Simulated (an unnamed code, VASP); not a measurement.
**W: VASP beside the unnamed code**

```
W
1.0
     0.00000    2.01000    2.07060
     2.01000    0.00000    2.07060
     2.01000    2.01000    0.00000
W
1
Cartesian
  0.0000 0.0000 0.0000
```

Alike in both runs: task single point; functional PBE; k mesh 21 × 21 × 21; occupations gaussian, width 0.05 eV; no spin polarisation.

|  | VASP | unnamed code |
| --- | --- | --- |
| version | VASP 6.6.1 | unnamed code |
| potentials or method | VASP PAW PBE potentials, release 64 (W_sv) | scalar-relativistic, plane waves |
| plane-wave cutoff (eV) | 500 | 1100 |
| valence electrons in the cell | 14 | 14 |

VASP gave:

* pressure (GPa): -4.2
* traceless stress, the component that is largest in VASP (GPa): 5.06

What did the unnamed code give for the same quantities?

Pressure (GPa): -4.6; traceless stress, the component that is largest in VASP (GPa): 5.02.

The functional is the same, so the differences come from potentials, cutoffs and numerics. The unnamed code's warnings: stress scf threshold loose.

Spin-orbit coupling is off throughout.

Run times:

|  | VASP | unnamed code |
| --- | --- | --- |
| wall time | not given | 15 s |
| run on | 1 core | 2 threads |
| processor | Intel Xeon Platinum 8375C (Ice Lake) | Arm Neoverse V1 |
| launch command | `mpirun -np 1 vasp_std > vasp.out` | `dft run input.yaml --threads 2 --pin off --max-ram 4096MiB --backend cpu --events-out ev --progress --plain --runs-dir out` |

Each run was timed once on a shared host, so it is rough. A run may also have computed things that aren't shown. The unnamed code was a development build. These times show the scale of the cost.
